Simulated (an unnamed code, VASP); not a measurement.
## Two plane-wave programs on MoS2

```xyz
6
Lattice="3.2545 0.0000 0.0000 -1.6273 2.8185 0.0000 0.0000 0.0000 12.5567" Properties=species:S:1:pos:R:3 pbc="T T T"
Mo    0.0000    1.8790    3.1392
Mo    1.6273    0.9395    9.4175
S     0.0000    1.8790    7.8604
S     1.6273    0.9395    1.5821
S     0.0000    1.8790   10.9746
S     1.6273    0.9395    4.6963
```

Alike in both runs: task single point; functional PBEsol; k mesh 12 × 12 × 4; no spin polarisation.

|  | VASP | unnamed code |
| --- | --- | --- |
| version | VASP 6.6.1 | unnamed code |
| potentials or method | VASP PAW PBE potentials, release 64 (Mo_sv, S) | scalar-relativistic, plane waves, PAW |
| plane-wave cutoff (eV) | 520 | 420 |
| occupations | methfessel-paxton of order 1, width 0.106 eV | cold, width 0.2 eV |
| valence electrons in the cell | 52 | 52 |

VASP gave:

- gap on the k mesh at the Fermi level (eV): 0.73
- least direct gap on the mesh (eV): 1.43
- pressure (GPa): -8.8
- traceless stress, the component that is largest in VASP (GPa): 3.24
- rms of the force components (eV/Å): 0.295

**Question.** What did the unnamed code give for the same quantities?

**Answer.** gap on the k mesh at the Fermi level (eV): 0.71; least direct gap on the mesh (eV): 1.42; pressure (GPa): -8.8; traceless stress, the component that is largest in VASP (GPa): 3.25; rms of the force components (eV/Å): 0.296.

VASP's potentials were made for PBE, not for PBEsol. Atom by atom the forces differ by 0.001 eV/Å (rms over components).

How long it took:

- unnamed code: 5.2 s of wall time on 2 threads of an AMD EPYC 7R43 (Zen 3), started by `dft run input.yaml --threads 2 --pin off --max-ram 4096MiB --backend cpu --events-out ev --progress --plain --runs-dir out`.

Each run was timed once on a shared host, so it is rough. A time includes anything else that the run computed. The unnamed code was a development build.
